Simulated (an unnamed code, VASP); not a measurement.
BaTe in VASP and in the unnamed code

```
CELL_PARAMETERS angstrom
0.00000 3.55499 3.55499
3.55499 0.00000 3.55499
3.55499 3.55499 0.00000
ATOMIC_POSITIONS crystal
Ba 0.00000 0.00000 0.00000
Te 0.50000 0.50000 0.50000
```

Alike in both runs: task relaxation of the atoms; functional r2SCAN; k mesh 8 × 8 × 8; occupations fermi-dirac, width 0.02 eV; no spin polarisation.

```csv
,VASP,unnamed code
version,VASP 6.6.1,unnamed code
potentials or method,"VASP PAW PBE potentials, release 64 (Ba_sv, Te)",PAW plane waves
plane-wave cutoff (eV),520,500
valence electrons in the cell,16,26
```

```csv
,VASP,unnamed code,unnamed code less VASP
"gap on the k mesh at the Fermi level, each at its own relaxed structure (eV)",1.97,2.04,+0.069
```

VASP's potentials were made for PBE, not for r2SCAN. VASP's potentials hold 16 valence electrons a cell and the unnamed code's 26, so a difference there can come from the potentials and not from the codes. The unnamed code's warnings: stress scf threshold loose.

Neither program's run includes spin-orbit coupling. Noted on VASP's run: the relaxation stopped at its first step, so nothing moved.

Cost of the runs:

|  | VASP | unnamed code |
| --- | --- | --- |
| wall time | not given | 5.8 s |
| run on | 1 core | 2 threads |
| processor | Intel Xeon 6975P-C (Granite Rapids) | Intel Xeon 6975P-C (Granite Rapids) |
| launch command | `mpirun -np 1 vasp_std > vasp.out` | `dft run input.yaml --threads 2 --pin off --max-ram 5632MiB --backend cpu --events-out ev --progress --plain --runs-dir out` |

Each run was timed once on a host shared with other jobs, which can slow it. The unnamed code's time covers its whole relaxation. The unnamed code was a development build.
